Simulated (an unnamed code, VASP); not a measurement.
# ZrS2 in VASP and in the unnamed code

```
Zr S
1.0
     3.62737    0.00000    0.00000
    -1.81369    3.14140    0.00000
     0.00000    0.00000    5.71016
Zr S
1 2
Direct
  0.00000 0.00000 0.00000
  0.66667 0.33333 0.74851
  0.33333 0.66667 0.25149
```

Change from the starting cell: strain along c alone, the other axes held, atoms relaxed: -3.0 %.

Alike in both runs: task relaxation of the atoms; functional PBEsol; k mesh 12 × 12 × 6; occupations gaussian, width 0.02 eV; no spin polarisation.

|  | VASP | unnamed code |
| --- | --- | --- |
| version | VASP 6.6.1 | unnamed code |
| potentials or method | VASP PAW PBE potentials, release 64 (Zr_sv, S) | scalar-relativistic, plane waves, PAW |
| plane-wave cutoff (eV) | 450 | 420 |
| valence electrons in the cell | 24 | 24 |

```csv
,VASP,unnamed code,unnamed code less VASP
"gap on the k mesh at the Fermi level, each at its own relaxed structure (eV)",0.61,0.61,+0.003
```

VASP's potentials were made for PBE, not for PBEsol. The unnamed code's warnings: stress scf threshold loose.

Run times:

|  | VASP | unnamed code |
| --- | --- | --- |
| wall time | not given | 14 s |
| run on | 1 core | 1 thread |
| processor | Intel Xeon 6975P-C (Granite Rapids) | Intel Xeon Platinum 8375C (Ice Lake) |
| launch command | `mpirun -np 1 vasp_std > vasp.out` | `dft run input.yaml --threads 1 --pin off --max-ram 2560MiB --backend cpu --events-out ev --progress --plain --runs-dir out` |

Each time is that of a single run on a host shared with other jobs, which can slow it. The unnamed code's time covers its whole relaxation, of 3 steps. The unnamed code was a development build. These times show the scale of the cost.
